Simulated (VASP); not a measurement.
A run of VASP 6.6.1 is set up as follows.

POSCAR

```
VGa3Co
1.0
    3.6878090000      0.0000000000      0.0000000000
    1.8439050000    -10.6449100000      0.0000000000
    0.0000000000      0.0000000000     -3.6150230000
Co Ga V
2 6 2
Direct
    0.2050000000      0.5900000000      0.7500000000
    0.7950000000      0.4100000000      0.2500000000
    0.6530000000      0.6940000000      0.7500000000
    0.3470000000      0.3060000000      0.2500000000
    0.3260000000      0.3480000000      0.7500000000
    0.6740000000      0.6520000000      0.2500000000
    0.5250000000      0.9500000000      0.7500000000
    0.4750000000      0.0500000000      0.2500000000
    0.9280000000      0.1440000000      0.7500000000
    0.0720000000      0.8560000000      0.2500000000
```

Contents of INCAR.step1:

```
SYSTEM = VGa3Co
PREC = Accurate
ENCUT = 660
ISMEAR = -1
SIGMA = 0.1
LREAL = .FALSE.
LASPH = .TRUE.
NELM = 120
NBANDS = 72
ISYM = 0
GGA = PE
ALGO = Normal
EDIFF = 1E-5
LWAVE = .TRUE.
LCHARG = .FALSE.
GGA_COMPAT = .FALSE.
KPAR = 4
```

File INCAR.step2:

```
SYSTEM = VGa3Co
PREC = Accurate
ENCUT = 660
EDIFF = 1E-6
ISMEAR = -1
SIGMA = 0.1
LREAL = .FALSE.
LASPH = .TRUE.
NELM = 120
ALGO = Normal
ISIF = 2
LWAVE = .FALSE.
LCHARG = .TRUE.
METAGGA = R2SCAN
LMIXTAU = .TRUE.
LVHAR = .TRUE.
NBANDS = 72
ISYM = 0
ISTART = 1
GGA_COMPAT = .FALSE.
KPAR = 4
```

File KPOINTS:

```
Automatic mesh
0
Gamma
  5 5 5
  0.5 0.5 0.5
```

Potentials or basis: VASP PAW PBE potentials, release 64 (Co, Ga_d, V_sv).

Command:

```bash
$ cat potpaw_PBE.64/Co/POTCAR potpaw_PBE.64/Ga_d/POTCAR potpaw_PBE.64/V_sv/POTCAR > POTCAR
$ cp INCAR.step1 INCAR
$ mpirun -np 4 vasp_std > vasp.out
$ cp INCAR.step2 INCAR
$ mpirun -np 4 vasp_std > vasp.out
```

Q: Estimate the largest force.

A: 9.018 eV/Å.

Q: Predict the band gap on the k mesh.

A: Zero (bands 61 and 62 overlap by 0.32 eV).

Q: What does it give for the pressure?

A: 35.1 GPa.

Stress tensor (GPa, compression positive):
```
 -2.00   0.00   0.00
  0.00   1.10   0.00
  0.00   0.00 106.06
```

Caveat: the cell stands under pressure; the PAW data sets were made with another functional, which shifts forces and pressure a little; the run has no spin polarisation. Spin polarisation is off, so any magnetic state and its effect on volume and gap are missing.

Time and hardware: the r2SCAN single point behind this (10 atoms in its input) took 27 min of wall time on 4 MPI ranks of Intel Xeon 6975P-C (Granite Rapids). The host was shared, so the time is rough.
